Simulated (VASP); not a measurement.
# RaGe (Pm-3m) in VASP: a series of runs

The runs below take RaGe through single point, with PBEsol.

Program: VASP 6.6.1. These are calculated values, not measurements. Logs are shortened: lines on timing, memory, paths and dates and some standing lists are left out, and cuts for length are marked.

### Step 1. The cell of the first run

The structure is cubic, space group Pm-3m (No. 221). The conventional cell has a = 4.025 Å, b = 4.025 Å, c = 4.025 Å, α = 90.00°, β = 90.00°, γ = 90.00°. Ra (site symmetry m-3m) has 8 Ge at 3.49 Å and 6 Ra at 4.03 Å within 4.6 Å. Within 4.6 Å of Ge (site symmetry m-3m) lie 8 Ra at 3.49 Å and 6 Ge at 4.03 Å.

### Step 2. Single point, PBEsol (32.61 Å³/atom)

INCAR reads:

```
SYSTEM = RaGe
PREC     = Accurate       ! precision mode
ENCUT    = 500            ! plane-wave cutoff, eV
EDIFF    = 1E-6           ! SCF threshold, eV
ISMEAR   = 0              ! smearing method
SIGMA    = 0.05           ! smearing width, eV
LREAL    = .False.        ! projectors in reciprocal space
LASPH    = .True.         ! aspherical terms in the spheres
NELM     = 120            ! most SCF steps
ALGO     = Normal         ! electronic algorithm
ISIF     = 2              ! what is computed and relaxed
LWAVE    = .False.        ! write WAVECAR
LCHARG   = .False.        ! write CHGCAR
GGA      = PS             ! functional
NBANDS   = 19             ! bands
GGA_COMPAT= .False.
```

KPOINTS reads:

```
Automatic mesh
0
Gamma
  8 8 8
  0 0 0
```

POSCAR reads:

```
RaGe
1.0
    4.0252569214      0.0000000000      0.0000000000
    0.0000000000      4.0252569214      0.0000000000
    0.0000000000      0.0000000000      4.0252569214
Ra Ge
1 1
Direct
    0.0000000000      0.0000000000      0.0000000000
    0.5000000000      0.5000000000      0.5000000000
```

Potentials or basis: VASP PAW PBE potentials, release 64 (Ra_sv, Ge_d).

The run is started by

```bash
$ cat potpaw_PBE.64/Ra_sv/POTCAR potpaw_PBE.64/Ge_d/POTCAR > POTCAR
$ mpirun -np 1 vasp_std > vasp.out
```

OUTCAR:

```text
SYSTEM = RaGe
   PREC = Accurate
   ENCUT = 500
   EDIFF = 1E-6
   ISMEAR = 0
   LREAL = .False.
   LASPH = .True.
   NELM = 120
   ISIF = 2
   GGA = PS

 ion  position               nearest neighbor table
   1  0.000  0.000  0.000-
   2  0.500  0.500  0.500-

  LATTYP: Found a simple cubic cell.
 ALAT       =     4.0252569214

  Lattice vectors:

 A1 = (   4.0252569214,   0.0000000000,   0.0000000000)
 A2 = (   0.0000000000,   4.0252569214,   0.0000000000)
 A3 = (   0.0000000000,   0.0000000000,   4.0252569214)

Analysis of symmetry for initial positions (statically):
=====================================================================
 Subroutine PRICEL returns:
 Original cell was already a primitive cell.

 Routine SETGRP: Setting up the symmetry group for a
 simple cubic supercell.

 Subroutine GETGRP returns: Found 48 space group operations
 (whereof 48 operations were pure point group operations)
 out of a pool of 48 trial point group operations.

The static configuration has the point symmetry O_h .

Analysis of symmetry for dynamics (positions and initial velocities):
=====================================================================
 Subroutine PRICEL returns:
 Original cell was already a primitive cell.

 Routine SETGRP: Setting up the symmetry group for a
 simple cubic supercell.

 Subroutine GETGRP returns: Found 48 space group operations
 (whereof 48 operations were pure point group operations)
 out of a pool of 48 trial point group operations.

The dynamic configuration has the point symmetry O_h .

 Subroutine INISYM returns: Found 48 space group operations
 (whereof 48 operations are pure point group operations),
 and found     1 'primitive' translations

----------------------------------------------------------------------------------------

                                     Primitive cell

  volume of cell :      65.2200

  direct lattice vectors                    reciprocal lattice vectors
     4.025256921  0.000000000  0.000000000     0.248431347  0.000000000  0.000000000
     0.000000000  4.025256921  0.000000000     0.000000000  0.248431347  0.000000000
     0.000000000  0.000000000  4.025256921     0.000000000  0.000000000  0.248431347

  length of vectors
     4.025256921  4.025256921  4.025256921     0.248431347  0.248431347  0.248431347

  position of ions in fractional coordinates (direct lattice)
     0.000000000  0.000000000  0.000000000
     0.500000000  0.500000000  0.500000000

  ion indices of the primitive-cell ions
   primitive index   ion index
                 1           1
                 2           2

----------------------------------------------------------------------------------------

 KPOINTS: Automatic mesh

Automatic generation of k-mesh.
 Grid dimensions read from file:
 generate k-points for:    8    8    8

 Generating k-lattice:

  Cartesian coordinates                     Fractional coordinates (reciprocal lattice)
     0.031053918  0.000000000  0.000000000     0.125000000  0.000000000  0.000000000
     0.000000000  0.031053918  0.000000000     0.000000000  0.125000000  0.000000000
     0.000000000  0.000000000  0.031053918     0.000000000  0.000000000  0.125000000

  Length of vectors
     0.031053918  0.031053918  0.031053918

  Shift w.r.t. Gamma in fractional coordinates (k-lattice)
     0.000000000  0.000000000  0.000000000

 Subroutine IBZKPT returns following result:
 ===========================================

 Found     35 irreducible k-points:

 Following reciprocal coordinates:
            Coordinates               Weight
  0.000000  0.000000  0.000000      1.000000
  0.125000  0.000000  0.000000      6.000000
  0.250000  0.000000  0.000000      6.000000
  0.375000  0.000000  0.000000      6.000000
  0.500000  0.000000  0.000000      3.000000
  0.125000  0.125000  0.000000     12.000000
[... 16 lines left out ...]
  0.375000  0.375000  0.125000     24.000000
  0.500000  0.375000  0.125000     24.000000
 [... further k-points ...]
   k-points           NKPTS =     35   k-points in BZ     NKDIM =     35   number of bands    NBANDS=     19
   number of dos      NEDOS =    301   number of ions     NIONS =      2
   total plane-waves  NPLWV =  27000
   dimension x,y,z NGX =    30 NGY =   30 NGZ =   30
   dimension x,y,z NGXF=    60 NGYF=   60 NGZF=   60
   ions per type =               1   1
   NGX,Y,Z   is equivalent  to a cutoff of  12.39, 12.39, 12.39 a.u.
   NGXF,Y,Z  is equivalent  to a cutoff of  24.78, 24.78, 24.78 a.u.
 SYSTEM =  RaGe
   PREC   = accura    normal or accurate (medium, high low for compatibility)
   ISTART =      0    job   : 0-new  1-cont  2-samecut
   ICHARG =      2    charge: 1-file 2-atom 10-const
   ISPIN  =      1    spin polarized calculation?
   LNONCOLLINEAR =      F non collinear calculations
   LSORBIT =      F    spin-orbit coupling
   LASPH  =      T    aspherical Exc in radial PAW
   ENCUT  =  500.0 eV  36.75 Ry    6.06 a.u.   7.34  7.34  7.34*2*pi/ulx,y,z
   NELM   =    120;   NELMIN=  2; NELMDL= -5     # of ELM steps
   EDIFF  = 0.1E-05   stopping-criterion for ELM
   LREAL  =      F    real-space projection
   EDIFFG = 0.1E-04   stopping-criterion for IOM
   NSW    =      0    number of steps for IOM
   IBRION =     -1    ionic relax: 0-MD 1-quasi-New 2-CG
   NFREE  =      0    steps in history (QN), initial steepest desc. (CG)
   ISIF   =      2    stress and relaxation
   ISYM   =      2    0-nonsym 1-usesym 2-fastsym
   POTIM  = 0.5000    time-step for ionic-motion
   TEBEG  =    0.0;   TEEND  =   0.0 temperature during run
   PSTRESS=    0.0 pullay stress
   NELECT =      24.0000    total number of electrons
   NUPDOWN=      -1.0000    fix difference up-down
   EMIN   =  10.00;   EMAX   =-10.00  energy-range for DOS
   EFERMI =   0.00;   METHOD = LEGACY
   ISMEAR =     0;   SIGMA  =   0.05  broadening in eV -4-tet -1-fermi 0-gaus
   EFERMI_NEDOS =   21; number of points for ismear=-14 and -15
   IALGO  =     38    algorithm
   IMIX   =      4    mixing-type and parameters
     AMIX     =   0.40;   BMIX     =  1.00
     AMIX_MAG =   1.60;   BMIX_MAG =  1.00
  volume/ion in A,a.u.               =      32.61       220.06
  Fermi-wavevector in a.u.,A,eV,Ry     =   1.173145  2.216922 18.725274  1.376269
  Thomas-Fermi vector in A             =   2.309562
   LORBIT       =      0    0 simple, 1 ext, 2 COOP (PROOUT), +10 PAW based schemes
   GGA     = PS    functional components
   LHFCALC =     F    Hartree Fock is set to
   AEXX    =    0.0000 exact exchange contribution
   IVDW    =     0    specifies the selected vdW correction
   LEPSILON=     F    determine dielectric tensor
   LRPA    =     F    only Hartree local field effects (RPA)
 non-spin polarized calculation
 Gauss-broadening in eV      SIGMA  =   0.05
  energy-cutoff  :      500.00
  volume of cell :       65.22
 maximum number of plane-waves:      1675
 NGX is ok and might be reduce to    30
   NGX = 15   NGY = 15   NGZ = 15

 number of electron      23.9999968 magnetization

 Free energy of the ion-electron system (eV)
  ---------------------------------------------------
  ext. energy  EPLUGINS =         0.00000000
  ---------------------------------------------------
  free energy    TOTEN  =        -6.91804225 eV

  energy without entropy =       -6.91554111  energy(sigma->0) =       -6.91679168

 E-fermi :   4.6802     XC(G=0):  -9.8497

 val. band max:        4.6635376357   @ k =   0.3750   0.2500   0.2500
 cond. band min:       4.7136663326   @ k =   0.5000   0.1250   0.0000
 fundamental gap:      0.0501286969
 Fermi energy:         4.6802443472

 k-point     1 :       0.0000    0.0000    0.0000
  band No.  band energies     occupation
      1     -25.0532      2.00000
      2     -19.3751      2.00000
      3     -19.3751      2.00000
      4     -19.3751      2.00000
      5     -19.3697      2.00000
      6     -19.3697      2.00000
[... 11 lines left out ...]
     18      10.9463      0.00000
     19      10.9463      0.00000

 k-point     2 :       0.1250    0.0000    0.0000
  band No.  band energies     occupation
      1     -25.0454      2.00000
      2     -19.3754      2.00000
      3     -19.3754      2.00000
      4     -19.3751      2.00000
      5     -19.3697      2.00000
      6     -19.3690      2.00000
[... 11 lines left out ...]
     18      10.7618      0.00000
     19      11.0301      0.00000

 k-point     3 :       0.2500    0.0000    0.0000
  band No.  band energies     occupation
      1     -25.0266      2.00000
      2     -19.3760      2.00000
      3     -19.3760      2.00000
      4     -19.3750      2.00000
      5     -19.3696      2.00000
      6     -19.3673      2.00000
[... 11 lines left out ...]
     18      10.7838      0.00000
     19      10.7839      0.00000

 k-point     4 :       0.3750    0.0000    0.0000
  band No.  band energies     occupation
      1     -25.0077      2.00000
      2     -19.3766      2.00000
      3     -19.3766      2.00000
      4     -19.3750      2.00000
      5     -19.3695      2.00000
      6     -19.3655      2.00000
[... 11 lines left out ...]
     18      11.1804      0.00000
     19      11.5350      0.00000

 k-point     5 :       0.5000    0.0000    0.0000
  band No.  band energies     occupation
      1     -24.9998      2.00000
      2     -19.3769      2.00000
      3     -19.3769      2.00000
      4     -19.3750      2.00000
      5     -19.3695      2.00000
      6     -19.3648      2.00000
[... 11 lines left out ...]
     18      11.5874      0.00000
     19      11.6220      0.00000
[... 334 lines left out ...]
      2     -19.3771      2.00000
      3     -19.3763      2.00000
      4     -19.3759      2.00000
      5     -19.3673      2.00000
      6     -19.3644      2.00000
[... 11 lines left out ...]
     18      10.4232      0.00000
     19      11.7252      0.00000

 k-point    22 :       0.5000    0.2500    0.1250
  band No.  band energies     occupation
      1     -24.9676      2.00000
      2     -19.3773      2.00000
      3     -19.3763      2.00000
      4     -19.3760      2.00000
      5     -19.3672      2.00000
      6     -19.3637      2.00000
[... 11 lines left out ...]
     18      10.9518      0.00000
     19      11.6302      0.00000

 k-point    23 :       0.3750    0.3750    0.1250
  band No.  band energies     occupation
      1     -24.9573      2.00000
      2     -19.3771      2.00000
      3     -19.3766      2.00000
      4     -19.3762      2.00000
      5     -19.3667      2.00000
      6     -19.3632      2.00000
[... 11 lines left out ...]
     18      10.7904      0.00000
     19      11.4676      0.00000

 k-point    24 :       0.5000    0.3750    0.1250
  band No.  band energies     occupation
      1     -24.9499      2.00000
      2     -19.3771      2.00000
      3     -19.3766      2.00000
      4     -19.3764      2.00000
      5     -19.3665      2.00000
      6     -19.3626      2.00000
[... 11 lines left out ...]
     18      10.9500      0.00000
     19      11.8219      0.00000

 [... further k-points ...]
[... 5 lines left out ...]
  --------------------------------------------------------------------------------------
  -------------------------------------------------------------------------------------
  Total        0.5316312      0.5316312      0.5316312      0.0000000      0.0000000      0.0000000
  in kB       13.0599108     13.0599108     13.0599108      0.0000000      0.0000000      0.0000000
  external PRESSURE =      13.0599108 kB  Pullay stress =       0.0000000 kB

 VOLUME and BASIS-vectors are now :
 -----------------------------------------------------------------------------
  energy-cutoff  :      500.00
  volume of cell :       65.22
      direct lattice vectors                 reciprocal lattice vectors
     4.025256921  0.000000000  0.000000000     0.248431347  0.000000000  0.000000000
     0.000000000  4.025256921  0.000000000     0.000000000  0.248431347  0.000000000
     0.000000000  0.000000000  4.025256921     0.000000000  0.000000000  0.248431347

 POSITION                                       TOTAL-FORCE (eV/Angst)
 -----------------------------------------------------------------------------------
      0.00000      0.00000      0.00000         0.000000      0.000000      0.000000
      2.01263      2.01263      2.01263         0.000000      0.000000      0.000000
 -----------------------------------------------------------------------------------
    total drift:                                0.000000      0.000000      0.000000

  FREE ENERGIE OF THE ION-ELECTRON SYSTEM (eV)
  ---------------------------------------------------
  free  energy   TOTEN  =        -6.9180422546 eV

  energy  without entropy=       -6.9155411120  energy(sigma->0) =       -6.91679168
```

Run time: 21 s. Hardware: 1 thread of AMD EPYC 9R45 (Zen 5), shared host; peak memory 0.18 GiB.

Results:

| Property | Result |
| --- | --- |
| Free energy | -6.9180 eV |
| Pressure | 1.3 GPa |
| Band gap on the k mesh | zero (bands 12 and 13 overlap by 3.33 eV) |

Caveat: the PAW data sets were made with another functional, which shifts forces and pressure a little; spin-orbit coupling is left out, which moves the levels of the heavy elements.

(Part 1 of 2 ends here.)

The gap in the log of VASP goes by the Fermi energy; the results here count the filled bands.